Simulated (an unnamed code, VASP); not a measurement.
**One calculation of PIr2, two programs**

```
P Ir
1.0
     0.00000    2.76750    2.76750
     2.76750    0.00000    2.76750
     2.76750    2.76750    0.00000
P Ir
1 2
Direct
  0.00000 0.00000 0.00000
  0.25000 0.25000 0.25000
  0.75000 0.75000 0.75000
```

Alike in both runs: task single point; functional LDA; k mesh 8 × 8 × 8; no spin polarisation.

|  | VASP | unnamed code |
| --- | --- | --- |
| version | VASP 6.6.1 | unnamed code |
| potentials or method | VASP PAW LDA potentials, release 64 (P, Ir), cutoff 500 eV | plane waves, PAW |
| occupations | methfessel-paxton of order 1, width 0.1 eV | methfessel-paxton of order 1 |
| valence electrons in the cell | 23 | 39 |

VASP gave:

```
pressure (GPa) : -3.0
```

What did the unnamed code give for the same quantities?

Pressure (GPa): -4.9.

LDA's correlation is that of Perdew and Zunger in VASP and of Perdew and Wang (1992) in the unnamed code. VASP's potentials hold 23 valence electrons a cell and the unnamed code's 39, so a difference there can come from the potentials and not from the codes.

Spin-orbit coupling is off throughout.
